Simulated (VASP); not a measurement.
# BeH4 (P4/mmm) in VASP: notebook

BeH4 is run at these levels: PBE; tasks: single point, relaxation of cell and atoms.

Everything below comes from runs of VASP 6.6.1. Logs are shortened: lines on timing, memory, paths and dates and some standing lists are left out, and cuts for length are marked.

## Step 1: The cell of the first run

The structure is tetragonal, space group P4/mmm (No. 123). The conventional cell has a = 2.506 Å, b = 2.506 Å, c = 4.884 Å, α = 90.00°, β = 90.00°, γ = 90.00°. Be (site symmetry 4/mmm) has 8 H at 1.57 Å within 2.1 Å. H (site symmetry 2mm) has 2 Be at 1.57 Å and 5 H at 1.77 to 1.90 Å within 2.1 Å.

The cell was generated, and may not be a known phase.

## Step 2: Single point, PBE

INCAR

```
SYSTEM = BeH4
PREC = Accurate
ENCUT = 520
EDIFF = 1E-6
ISMEAR = 0
SIGMA = 0.1
LREAL = .FALSE.
LASPH = .TRUE.
NELM = 60
ALGO = Normal
ISIF = 2
LWAVE = .FALSE.
LCHARG = .FALSE.
GGA = PE
NBANDS = 11
```

KPOINTS

```
Automatic mesh
0
G
  16 16 8
  0 0 0
```

POSCAR

```
BeH4
1.0
    2.5064602816      0.0000000000      0.0000000000
    0.0000000000      2.5064602816      0.0000000000
    0.0000000000      0.0000000000      4.8844858791
Be H
1 4
Direct
    0.5000000000      0.5000000000      0.5000000000
    0.0000000000      0.5000000000      0.6949902399
    0.5000000000      0.0000000000      0.6949902399
    0.0000000000      0.5000000000      0.3050097601
    0.5000000000      0.0000000000      0.3050097601
```

Potentials or basis: VASP PAW PBE potentials, release 64 (Be, H).

Command:

```console
> cat potpaw_PBE.64/Be/POTCAR potpaw_PBE.64/H/POTCAR > POTCAR
> mpirun -np 1 vasp_std > vasp.out
```

OUTCAR:

```text
SYSTEM = BeH4
   PREC = Accurate
   ENCUT = 520
   EDIFF = 1E-6
   ISMEAR = 0
   LREAL = .FALSE.
   LASPH = .TRUE.
   NELM = 60
   ISIF = 2
   GGA = PE

 ion  position               nearest neighbor table
   1  0.500  0.500  0.500-   2 1.57   3 1.57   4 1.57   5 1.57   3 1.57   5 1.57   2 1.57   4 1.57

   2  0.000  0.500  0.695-   1 1.57   1 1.57
   3  0.500  0.000  0.695-   1 1.57   1 1.57
   4  0.000  0.500  0.305-   1 1.57   1 1.57
   5  0.500  0.000  0.305-   1 1.57   1 1.57

  LATTYP: Found a simple tetragonal cell.
 ALAT       =     2.5064602816
 C/A-ratio  =     1.9487585401

  Lattice vectors:

 A1 = (   2.5064602816,   0.0000000000,   0.0000000000)
 A2 = (   0.0000000000,   2.5064602816,   0.0000000000)
 A3 = (   0.0000000000,   0.0000000000,   4.8844858791)

Analysis of symmetry for initial positions (statically):
=====================================================================
 Subroutine PRICEL returns:
 Original cell was already a primitive cell.

 Routine SETGRP: Setting up the symmetry group for a
 simple tetragonal supercell.

 Subroutine GETGRP returns: Found 16 space group operations
 (whereof 16 operations were pure point group operations)
 out of a pool of 16 trial point group operations.

The static configuration has the point symmetry D_4h.

Analysis of symmetry for dynamics (positions and initial velocities):
=====================================================================
 Subroutine PRICEL returns:
 Original cell was already a primitive cell.

 Routine SETGRP: Setting up the symmetry group for a
 simple tetragonal supercell.

 Subroutine GETGRP returns: Found 16 space group operations
 (whereof 16 operations were pure point group operations)
 out of a pool of 16 trial point group operations.

The dynamic configuration has the point symmetry D_4h.

 Subroutine INISYM returns: Found 16 space group operations
 (whereof 16 operations are pure point group operations),
 and found     1 'primitive' translations

----------------------------------------------------------------------------------------

                                     Primitive cell

  volume of cell :      30.6860

  direct lattice vectors                    reciprocal lattice vectors
     2.506460282  0.000000000  0.000000000     0.398969019  0.000000000  0.000000000
     0.000000000  2.506460282  0.000000000     0.000000000  0.398969019  0.000000000
     0.000000000  0.000000000  4.884485879     0.000000000  0.000000000  0.204729837

  length of vectors
     2.506460282  2.506460282  4.884485879     0.398969019  0.398969019  0.204729837

[... 102 lines left out ...]
   EFERMI_NEDOS =   21; number of points for ismear=-14 and -15
   IALGO  =     38    algorithm
   IMIX   =      4    mixing-type and parameters
     AMIX     =   0.40;   BMIX     =  1.00
     AMIX_MAG =   1.60;   BMIX_MAG =  1.00
  volume/ion in A,a.u.               =       6.14        41.42
  Fermi-wavevector in a.u.,A,eV,Ry     =   0.950193  1.795604 12.284243  0.902866
  Thomas-Fermi vector in A             =   2.078547
   LORBIT       =      0    0 simple, 1 ext, 2 COOP (PROOUT), +10 PAW based schemes
   GGA     = PE    functional components
   LHFCALC =     F    Hartree Fock is set to
   AEXX    =    0.0000 exact exchange contribution
   IVDW    =     0    specifies the selected vdW correction
   LEPSILON=     F    determine dielectric tensor
   LRPA    =     F    only Hartree local field effects (RPA)
 non-spin polarized calculation
 Gauss-broadening in eV      SIGMA  =   0.10
  energy-cutoff  :      520.00
  volume of cell :       30.69
 maximum number of plane-waves:       858
 NGX is ok and might be reduce to    20

 number of electron       6.0000002 magnetization

 Free energy of the ion-electron system (eV)
  ---------------------------------------------------
  ext. energy  EPLUGINS =         0.00000000
  ---------------------------------------------------
  free energy    TOTEN  =       -14.62565844 eV

  energy without entropy =      -14.62388934  energy(sigma->0) =      -14.62477389

 E-fermi :   0.5975     XC(G=0):  -8.3903

 val. band max:        0.5845040143   @ k =   0.4375   0.4375   0.0000
 cond. band min:       0.6059514026   @ k =   0.5000   0.3125   0.1250
 fundamental gap:      0.0214473883
 Fermi energy:         0.5974733668

 k-point     1 :       0.0000    0.0000    0.0000
  band No.  band energies     occupation
      1     -10.9023      2.00000
      2      -7.0599      2.00000
      3       2.7884      0.00000
      4       4.7841      0.00000
      5       8.3043      0.00000
      6       9.9966      0.00000
      7       9.9966      0.00000
      8      15.1955      0.00000
      9      16.5340      0.00000
     10      20.0037      0.00000
     11      20.8462      0.00000
[... 309 lines left out ...]
 k-point    24 :       0.5000    0.1250    0.0000
  band No.  band energies     occupation
      1      -6.1793      2.00000
      2      -5.3931      2.00000
      3      -2.0454      2.00000
      4      -0.4343      2.00000
      5       8.0179      0.00000
      6       8.6645      0.00000
      7      11.1887      0.00000
      8      14.1614      0.00000
      9      14.8535      0.00000
     10      18.7627      0.00000
     11      19.8061      0.00000

 [... further k-points ...]

------------------------ aborting loop because EDIFF is reached ----------------------------------------

  FORCE on cell =-STRESS in cart. coord.  units (eV):
  Direction    XX          YY          ZZ          XY          YZ          ZX
  --------------------------------------------------------------------------------------
  -------------------------------------------------------------------------------------
  Total       -0.0229542     -0.0229542     -0.0308572      0.0000000      0.0000000     -0.0000000
  in kB       -1.1984831     -1.1984831     -1.6111176      0.0000000      0.0000000     -0.0000000
  external PRESSURE =      -1.3360280 kB  Pullay stress =       0.0000000 kB

 VOLUME and BASIS-vectors are now :
 -----------------------------------------------------------------------------
  energy-cutoff  :      520.00
  volume of cell :       30.69
      direct lattice vectors                 reciprocal lattice vectors
     2.506460282  0.000000000  0.000000000     0.398969019  0.000000000  0.000000000
     0.000000000  2.506460282  0.000000000     0.000000000  0.398969019  0.000000000
     0.000000000  0.000000000  4.884485879     0.000000000  0.000000000  0.204729837

 POSITION                                       TOTAL-FORCE (eV/Angst)
 -----------------------------------------------------------------------------------
      1.25323      1.25323      2.44224         0.000000      0.000000      0.000000
      0.00000      1.25323      3.39467        -0.000000     -0.000000      0.004518
      1.25323      0.00000      3.39467         0.000000     -0.000000      0.004518
      0.00000      1.25323      1.48982         0.000000      0.000000     -0.004518
      1.25323      0.00000      1.48982         0.000000     -0.000000     -0.004518
 -----------------------------------------------------------------------------------
    total drift:                                0.000000     -0.000000     -0.000000

  FREE ENERGIE OF THE ION-ELECTRON SYSTEM (eV)
  ---------------------------------------------------
  free  energy   TOTEN  =       -14.6256584404 eV

  energy  without entropy=      -14.6238893400  energy(sigma->0) =      -14.62477389
```

It took 67 s on 1 thread of Intel Xeon (Emerald Rapids), shared host; peak memory 0.19 GiB.

What came out:

* Free energy: -14.6257 eV
* Pressure: -0.1 GPa
* Largest force: 0.005 eV/Å
* Band gap on the k mesh: zero (bands 3 and 4 overlap by 6.22 eV)

Forces in eV/Å, atoms in the order of the input:
```
Be   0.000  0.000  0.000
H    0.000  0.000  0.005
H    0.000  0.000  0.005
H    0.000  0.000 -0.005
H    0.000  0.000 -0.005
```

## Step 3: Relaxation of cell and atoms, PBE

This run uses another cell than the first one, of 9.13 Å³/atom.

INCAR

```
PREC = Accurate
ENCUT = 600
EDIFF = 1E-7
ISMEAR = 0
SIGMA = 0.1
LREAL = False
LASPH = True
NELM = 60
ALGO = Normal
ISIF = 3
LWAVE = False
LCHARG = False
GGA = PE
IBRION = 2
NSW = 90
EDIFFG = -0.04
```

KPOINTS

```
regular mesh
0
Gamma
  6 6 4
```

POSCAR

```
BeH4
1.0
    3.2293772000      0.0000000000      0.0000000000
    0.0000000000      3.2293772000      0.0000000000
    0.0000000000      0.0000000000      4.3783995000
Be H
1 4
Direct
    0.5000000000      0.5000000000      0.5000000000
    0.0000000000      0.5000000000      0.6879582300
    0.5000000000      0.0000000000      0.6879582300
    0.0000000000      0.5000000000      0.3120417700
    0.5000000000      0.0000000000      0.3120417700
```

Potentials or basis: VASP PAW PBE potentials, release 64 (Be, H).

Command:

```console
> cat potpaw_PBE.64/Be/POTCAR potpaw_PBE.64/H/POTCAR > POTCAR
> mpirun -np 1 vasp_std > vasp.out
```

It took 98 s on 1 thread of AMD EPYC (Zen 3), shared host; peak memory 0.15 GiB.

The run converged. Its results:

| Item | Value |
| --- | --- |
| Free energy | -14.5303 eV |
| Relaxed volume | 6.13 Å³/atom |
| Relaxed cell | a = 2.679 Å, b = 2.679 Å, c = 4.268 Å, α = 90.00°, β = 90.00°, γ = 90.00° |
| Space group after relaxing (to 0.1 Å) | P4/mmm (No. 123) |
| Energy gained by relaxing | 234.9 meV/atom |
| Ionic steps | 14 |
| Pressure after relaxing | 0.4 GPa |
| Largest force after relaxing | 0.012 eV/Å |
| Band gap on the k mesh | zero (bands 3 and 4 overlap by 3.00 eV) |

Forces in eV/Å, atoms in the order of the input:
```
Be   0.000  0.000  0.000
H    0.000  0.000  0.012
H    0.000  0.000  0.012
H    0.000  0.000 -0.012
H    0.000  0.000 -0.012
```

Stress tensor (GPa, compression positive):
```
 0.76  0.00  0.00
 0.00  0.76  0.00
 0.00  0.00 -0.31
```

The path:
| step | energy change (eV) | largest force (eV/Å) | pressure (GPa) | volume (Å³) |
| --- | --- | --- | --- | --- |
| 1 | 0.0000 | 0.6741 | -15.14 | 45.66 |
| 2 | -0.6129 | 0.4713 | -12.32 | 40.18 |
| 3 | -1.0596 | 0.0812 | -5.13 | 34.17 |
| 4 | -0.1544 | 1.5835 | 36.72 | 23.91 |
| 5 | -1.1090 | 0.0610 | -1.73 | 32.41 |
| 6 | -1.1140 | 0.1349 | -0.03 | 31.70 |
| 7 | -1.1134 | 0.1085 | -0.64 | 31.95 |
| 8 | -1.1200 | 0.0863 | -0.70 | 31.87 |
| 9 | -1.1555 | 0.1415 | -1.19 | 31.63 |
| 10 | -1.1637 | 0.0811 | -1.32 | 31.10 |
| 11 | -1.1705 | 0.0956 | -1.24 | 31.23 |
| 12 | -1.1711 | 0.0174 | -1.25 | 31.43 |
| 13 | -1.1727 | 0.0342 | -1.25 | 31.34 |
| 14 | -1.1744 | 0.0120 | 0.40 | 30.64 |

Final structure:
```
Be H
1.0
     2.67943    0.00000    0.00000
     0.00000    2.67943    0.00000
     0.00000    0.00000    4.26754
Be H
1 4
Direct
  0.50000 0.50000 0.50000
  0.00000 0.50000 0.68193
  0.50000 0.00000 0.68193
  0.00000 0.50000 0.31807
  0.50000 0.00000 0.31807
```

Levels at points of the mesh, in eV from the Fermi level:
```tsv
k point	band 1	band 2	band 3	band 4	band 5	band 6	band 7
(0.00, 0.00, 0.00)	-11.25	-5.35	1.50	3.72	7.48	7.52	7.52
(0.50, 0.00, 0.00)	-7.50	-6.81	-1.51	0.38	8.18	8.57	9.69
(0.50, 0.50, 0.00)	-5.75	-5.75	2.00	2.00	2.91	4.59	5.50
(0.00, 0.00, 0.50)	-10.85	-6.68	1.70	6.87	7.66	7.66	8.65
(0.50, 0.00, 0.50)	-7.23	-6.44	-2.62	-1.00	9.78	13.20	14.47
(0.50, 0.50, 0.50)	-5.54	-5.54	1.01	1.01	3.64	4.29	5.25
```

Caveat: the volume moved by over 15 % at a fixed basis, so the end points are rough.

The gap in the log of VASP goes by the Fermi energy; the results here count the filled bands.